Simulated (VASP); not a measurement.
Runs of VASP 6.6.1 on GaN. The structure is that of space group I-4m2 (No. 119), or close to it. The cells are those of the table. 

| cell | gap on the mesh (eV) | pressure (GPa) |
| --- | --- | --- |
| a = 3.148, b = 3.148, c = 3.277 Å, angles 58.6, 58.6, 62.7°, 2 atoms | 1.88 | -0.6 |
| a = 3.122, b = 3.122, c = 3.364 Å, angles 57.4, 57.4, 65.2°, 2 atoms | 1.69 | -2.1 |
| a = 3.387, b = 3.387, c = 2.920 Å, angles 64.5, 64.5, 51.1°, 2 atoms | 0.91 | -3.6 |
| a = 3.098, b = 3.098, c = 3.577 Å, angles 54.7, 54.7, 70.5°, 2 atoms | (b) | -8.4 |
| a = 3.167, b = 3.167, c = 3.231 Å, angles 59.3, 59.3, 61.3°, 2 atoms | 2.00 | -0.2 |
| a = 3.549, b = 3.549, c = 2.784 Å, angles 66.9, 66.9, 46.2°, 2 atoms | none | -4.5 |
| a = 3.313, b = 3.313, c = 2.999 Å, angles 63.1, 63.1, 53.8°, 2 atoms | (a) | -2.0 |
| a = 3.103, b = 3.103, c = 3.679 Å, angles 53.6, 53.6, 72.7°, 2 atoms | 0.75 | -11.9 |

Alike in all rows: task single point; level r2SCAN; potentials or basis VASP PAW PBE potentials, release 64 (Ga_d, N); no spin polarisation; k mesh 12 × 12 × 12; cutoff (eV) 520; smearing gaussian 0.05 eV.

Fill in the values left out.

(a) 1.52; (b) 1.17.

Caveats: the PAW data sets were made with another functional, which shifts forces and pressure a little; semilocal functionals underestimate gaps, and a narrow one can read as zero (at least some runs); the stress differs along the axes, from -4 to 5 GPa (at least some runs); the stress differs along the axes, from -7 to 8 GPa (at least some runs); the stress differs along the axes, from -43 to 16 GPa (at least some runs); the stress differs along the axes, from -17 to 10 GPa (at least some runs); the stress differs along the axes, from -76 to 31 GPa (at least some runs).

A k mesh can miss the band edges, and the runs leave out spin-orbit coupling on Ga.

A gap of «none» marks levels without a gap at the run's occupations.

Timing: 8 timed runs behind this (r2SCAN single point; inputs of 2 atoms) took 3.3 to 4.8 min of wall time each (median 4 min), on one MPI rank of AMD EPYC 7R32 (Zen 2). Launch command: `mpirun -np 1 vasp_std > vasp.out`. The hosts were shared, so the times are rough.
